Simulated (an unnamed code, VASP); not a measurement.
## One calculation of Rh6N, two programs

The input INCAR:

```
SYSTEM = Rh6N
ALGO = Normal ; DIPOL = 0.5 0.5 0.468
EDIFF = 1E-6 ; ENCUT = 520
GGA = PE ; IDIPOL = 3
ISIF = 2 ; ISMEAR = 0
IVDW = 12 ; LASPH = .True.
LCHARG = .True. ; LDIPOL = .True.
LELF = .True. ; LREAL = .False.
LVACPOTAV = .True. ; LVHAR = .True.
LWAVE = .False. ; NBANDS = 108
NELM = 60 ; PREC = Accurate
SIGMA = 0.1
```

The input KPOINTS:

```
k-points
0
Gamma
  4 4 1
  0 0 0
```

File POSCAR:

```
Rh6N
1.0
    5.3647950069      0.0000000000      0.0000000000
   -2.6823975034      4.6460487620      0.0000000000
    0.0000000000      0.0000000000     23.1566367805
Rh N
12 2
Direct
    0.3333333333      0.1666666667      0.3454733119
    0.3333333333      0.6666666667      0.3454733119
    0.8333333333      0.1666666667      0.3454733119
    0.8333333333      0.6666666667      0.3454733119
    0.6652581436      0.3305025479      0.4389925984
    0.6652622459      0.8347099396      0.4389871264
    0.1666684149      0.3333083876      0.4376332951
    0.1694637263      0.8347114476      0.4389887159
    0.0006164169      0.4993562793      0.5303232802
    0.0006115843      0.0011947495      0.5303229282
    0.4987768313      0.4993609141      0.5303250677
    0.5000003672     -0.0000232598      0.5385729242
    0.4999641239     -0.0002222593      0.6218449414
    0.4999310700     -0.0003944642      0.6701386585
```

Input for the unnamed code:

```yaml
crystal:
  lattice:
    - [5.3647950069, 0.0, 0.0]
    - [-2.6823975034, 4.646048762, 0.0]
    - [0.0, 0.0, 23.1566367805]
  atoms:
    - { symbol: Rh, position: [0.3333333333, 0.1666666667, 0.3454733119] }
    - { symbol: Rh, position: [0.3333333333, 0.6666666667, 0.3454733119] }
    - { symbol: Rh, position: [0.8333333333, 0.1666666667, 0.3454733119] }
    - { symbol: Rh, position: [0.8333333333, 0.6666666667, 0.3454733119] }
    - { symbol: Rh, position: [0.6652581436, 0.3305025479, 0.4389925984] }
    - { symbol: Rh, position: [0.6652622459, 0.8347099396, 0.4389871264] }
    - { symbol: Rh, position: [0.1666684149, 0.3333083876, 0.4376332951] }
    - { symbol: Rh, position: [0.1694637263, 0.8347114476, 0.4389887159] }
    - { symbol: Rh, position: [0.0006164169, 0.4993562793, 0.5303232802] }
    - { symbol: Rh, position: [0.0006115843, 0.0011947495, 0.5303229282] }
    - { symbol: Rh, position: [0.4987768313, 0.4993609141, 0.5303250677] }
    - { symbol: Rh, position: [0.5000003672, -2.32598e-05, 0.5385729242] }
    - { symbol: "N", position: [0.4999641239, -0.0002222593, 0.6218449414] }
    - { symbol: "N", position: [0.49993107, -0.0003944642, 0.6701386585] }
basis:
  ecutwfc: 420
kpoints:
  mp_grid: { grid: [4, 4, 1] }
hamiltonian:
  xc: pbe
  dispersion: d3bj
scf:
  occupations: { method: gaussian, width: 0.1 }
output:
  forces: true
  eigenvalues: true
  write_density: true
  volumetric_format: npy
efield:
  axis: 3
  dipole_correction: true
  ramp_width: 0.04
```

Alike in both runs: task single point; functional PBE; dispersion D3(BJ); k mesh 4 × 4 × 1; occupations gaussian, width 0.1 eV; no spin polarisation.

|  | VASP | unnamed code |
| --- | --- | --- |
| version | VASP 6.6.1 | unnamed code |
| potentials or method | VASP PAW PBE potentials, release 64 (Rh_pv, N) | scalar-relativistic, plane waves, PAW |
| plane-wave cutoff (eV) | 520 | 420 |
| valence electrons in the cell | 190 | 214 |

|  | VASP | unnamed code | unnamed code less VASP |
| --- | --- | --- | --- |
| gap on the k mesh at the Fermi level (eV) | none | none | - |
| rms of the force components (eV/Å) | 0.298 | 0.057 | -0.2415 |
| work function, face that differs most (eV) | 5.23 | 5.22 | -0.010 |

Atom by atom the forces differ by 0.293 eV/Å (rms over components). A gap of «none» marks a metal or a gap that the smearing closes. One of these differences is far larger than is usual between the two programs; its cause wasn't traced. VASP's potentials hold 190 valence electrons a cell and the unnamed code's 214, so a difference there can come from the potentials and not from the codes.

Noted on VASP's run: the standard files for N, O and F lose accuracy on very short bonds.

How long it took:

|  | unnamed code | VASP |
| --- | --- | --- |
| wall time | 9.2 s | not given |
| run on | 4 threads | 1 core |
| processor | Intel Xeon 6975P-C (Granite Rapids) | Intel Xeon Platinum 8259CL (Skylake/Cascade Lake) |
| launch command | `dft run input.yaml --threads 4 --pin off --max-ram 10240MiB --backend cpu --events-out ev --progress --plain --runs-dir out` | `mpirun -np 1 vasp_std > vasp.out` |

Each run was timed once on a host shared with other jobs, which can slow it. A run may also have computed things that aren't shown. The unnamed code was a development build.
